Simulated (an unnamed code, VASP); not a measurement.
# ScF: VASP beside the unnamed code

```
Sc F
1.0
     1.64832    0.95166    6.74080
    -1.64832    0.95166    6.74080
     0.00000   -1.90332    6.74080
Sc F
2 2
Direct
  0.22940 0.22940 0.22940
  0.77060 0.77060 0.77060
  0.38371 0.38371 0.38371
  0.61629 0.61629 0.61629
```

Alike in both runs: functional PBE; dispersion D3(BJ); k mesh 15 × 15 × 15; occupations fermi-dirac, width 0.15 eV; no spin polarisation.

The unnamed code relaxed the structure, and its values are those at the end. VASP's run is a single point on that final structure, the one shown.

```csv
,VASP,unnamed code
version,VASP 6.6.1,unnamed code
potentials or method,"VASP PAW PBE potentials, release 64 (Sc_sv, F)","scalar-relativistic, plane waves, PAW"
plane-wave cutoff (eV),520,420
valence electrons in the cell,36,36
```

The unnamed code gave:

```
gap on the k mesh at the Fermi level (eV) : none
pressure (GPa)                            : 0.0
rms of the force components (eV/Å)        : 0.000
```

Which values does VASP return?

gap on the k mesh at the Fermi level (eV): none; pressure (GPa): 0.2; rms of the force components (eV/Å): 0.024.

A gap of «none» marks a metal or a gap that the smearing closes.
